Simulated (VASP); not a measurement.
Write the native input for VASP 6.6.1 that does the following.

- Task: single point
- Functional: PBE
- Potentials or basis: VASP PAW PBE potentials, release 64 (Al, Co)
- Cutoff: 520 eV
- k mesh: 20 × 20 × 20
- Occupations: gaussian, width 0.1 eV
- Spin: no spin polarisation
- Dipole correction: no
- Further INCAR settings: ALGO = Fast; EDIFF = 1e-07; NBANDS = 13

The structure of AlCo lies in POSCAR:

```
AlCo
1.0
    2.8517200458      0.0000000000      0.0000000000
    0.0000000000      2.8517200458      0.0000000000
    0.0000000000      0.0000000000      2.8519109198
Al Co
1 1
Direct
    0.5000000000      0.5000000000      0.5000000000
    0.0000000000      0.0000000000      0.0000000000
```

The cell was generated, and may not be a known phase.

These files were run (other wordings do the same):

INCAR

```
SYSTEM = AlCo
ALGO = Fast ; EDIFF = 1E-7
ENCUT = 520 ; GGA = PE
ISIF = 2 ; ISMEAR = 0
LASPH = .True. ; LCHARG = .True.
LELF = .True. ; LREAL = .False.
LVHAR = .True. ; LWAVE = .False.
NBANDS = 13 ; NELM = 60
PREC = Accurate ; SIGMA = 0.1
```

KPOINTS

```
k-points
0
Gamma
  20 20 20
  0 0 0
```

Potentials or basis: VASP PAW PBE potentials, release 64 (Al, Co).

Launch:

```sh
$ cat potpaw_PBE.64/Al/POTCAR potpaw_PBE.64/Co/POTCAR > POTCAR
$ mpirun -np 1 vasp_std > vasp.out
```

Results of the run:

The pressure is -0.1 GPa and the band gap on the k mesh is zero (bands 6 and 7 overlap by 2.63 eV).

Caveat: the run has no spin polarisation.

It took 2.9 min on 1 thread of Intel(R) Xeon(R) Platinum 8375C CPU @ 2.90GHz (Ice Lake), with other jobs on the host, peak memory 0.34 GiB.
